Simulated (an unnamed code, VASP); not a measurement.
# TaN: VASP beside the unnamed code

File INCAR:

```
ALGO     = Normal         # electronic algorithm
EDIFF    = 1E-6           # SCF threshold, eV
ENCUT    = 700            # plane-wave cutoff, eV
GGA      = PS             # functional
GGA_COMPAT= F            
ISIF     = 2              # what is computed and relaxed
ISMEAR   = 0              # smearing method
LASPH    = T              # aspherical terms in the spheres
LCHARG   = F              # write CHGCAR
LREAL    = F              # projectors in reciprocal space
LWAVE    = F              # write WAVECAR
NBANDS   = 16             # bands
NELM     = 120            # most SCF steps
PREC     = Accurate       # precision mode
SIGMA    = 0.15           # smearing width, eV
```

KPOINTS

```
k-points
0
Gamma
  24 24 24
```

File POSCAR:

```
TaN
1.0
    3.0867593042      0.0000000000      0.0000000000
   -1.5433796521      2.6732119728      0.0000000000
    0.0000000000      0.0000000000      2.5759530411
Ta N
1 1
Direct
    0.3333333333      0.6666666667      0.5000000000
    0.0000000000      0.0000000000      0.0000000000
```

Input for the unnamed code:

```yaml
crystal:
  lattice:
    - [3.0867593042, 0.0, 0.0]
    - [-1.5433796521, 2.6732119728, 0.0]
    - [0.0, 0.0, 2.5759530411]
  atoms:
    - { symbol: Ta, position: [0.3333333333, 0.6666666667, 0.5] }
    - { symbol: "N", position: [0.0, 0.0, 0.0] }
basis:
  ecutwfc: 420
kpoints:
  mp_grid: { grid: [24, 24, 24] }
hamiltonian:
  xc: pbesol
scf:
  occupations: { method: gaussian, width: 0.15 }
output:
  forces: true
  stress: true
  eigenvalues: true
```

Alike in both runs: task single point; functional PBEsol; k mesh 24 × 24 × 24; occupations gaussian, width 0.15 eV; no spin polarisation.

|  | VASP | unnamed code |
| --- | --- | --- |
| version | VASP 6.6.1 | unnamed code |
| potentials or method | VASP PAW PBE potentials, release 64 (Ta_sv_GW, N) | scalar-relativistic, plane waves, PAW |
| plane-wave cutoff (eV) | 700 | 420 |
| valence electrons in the cell | 18 | 18 |

```tsv
	VASP	unnamed code	unnamed code less VASP
gap on the k mesh at the Fermi level (eV)	none	none	-
pressure (GPa)	11.4	11.3	-0.04
traceless stress, the component that is largest in VASP (GPa)	76.57	76.73	+0.166
```

VASP's potentials were made for PBE, not for PBEsol. A gap of «none» marks a metal or a gap that the smearing closes. With one functional, cell and mesh, what is left measures potentials, basis and numerics.

Neither program's run includes spin-orbit coupling.

Time and hardware:

- unnamed code: 13 s of wall time on 1 thread of an Intel Xeon 6975P-C (Granite Rapids), started by `dft run input.yaml --threads 1 --pin off --max-ram 2560MiB --backend cpu --events-out ev --progress --plain --runs-dir out`.

Each time is that of a single run on a host shared with other jobs, which can slow it. A run may also have computed things that aren't shown. The unnamed code was a development build. These times show the scale of the cost.
